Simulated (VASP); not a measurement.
Wanted: the native input for a VASP 6.6.1 run.

```
Task                   : single point
Functional             : PBEsol
Potentials or basis    : VASP PAW PBE potentials, release 64 (Hg, Te)
Cutoff                 : 500 eV
k mesh                 : 6 × 6 × 2
Occupations            : gaussian, width 0.01 eV
Spin                   : no spin polarisation
Dipole correction      : no
Further INCAR settings : ALGO = Normal; EDIFF = 1e-06; NBANDS = 36
```

The structure of HgTe lies in POSCAR:

```
HgTe
1.0
    4.6629300000      0.0000000000      0.0000000000
   -2.3314600000      4.0382100000      0.0000000000
    0.0000000000      0.0000000000     10.4080000000
Hg Te
3 3
Direct
    0.6883200000      0.6883200000      0.0000000000
    0.3116800000      0.0000000000      0.6666666667
    0.0000000000      0.3116800000      0.3333333333
    0.5137200000      0.5137200000      0.5000000000
    0.4862800000      0.0000000000      0.1666666667
    0.0000000000      0.4862800000      0.8333333333
```

The input as run:

INCAR

```
SYSTEM = HgTe
  PREC = Accurate
  ENCUT = 500
  EDIFF = 1E-6
  ISMEAR = 0
  SIGMA = 0.01
  LREAL = .FALSE.
  LASPH = .TRUE.
  NELM = 120
  ALGO = Normal
  ISIF = 2
  LWAVE = .FALSE.
  LCHARG = .FALSE.
  GGA = PS
  NBANDS = 36
  GGA_COMPAT = .FALSE.
```

KPOINTS

```
regular mesh
0
G
  6 6 2
  0 0 0
```

Potentials or basis: VASP PAW PBE potentials, release 64 (Hg, Te).

Run with:

```bash
$ cat potpaw_PBE.64/Hg/POTCAR potpaw_PBE.64/Te/POTCAR > POTCAR
$ mpirun -np 1 vasp_std > vasp.out
```

Results of the run:

The pressure is -1.5 GPa. The largest force is 0.038 eV/Å. The band gap on the k mesh is 0.63 eV (least direct gap 0.81 eV).

Caveat: the PAW data sets were made with another functional, which shifts forces and pressure a little; spin-orbit coupling is left out, which moves the levels of the heavy elements.

Run time: 2 min on 1 thread of Intel(R) Xeon(R) Processor (Emerald Rapids), on a shared host, peak memory 0.34 GiB.
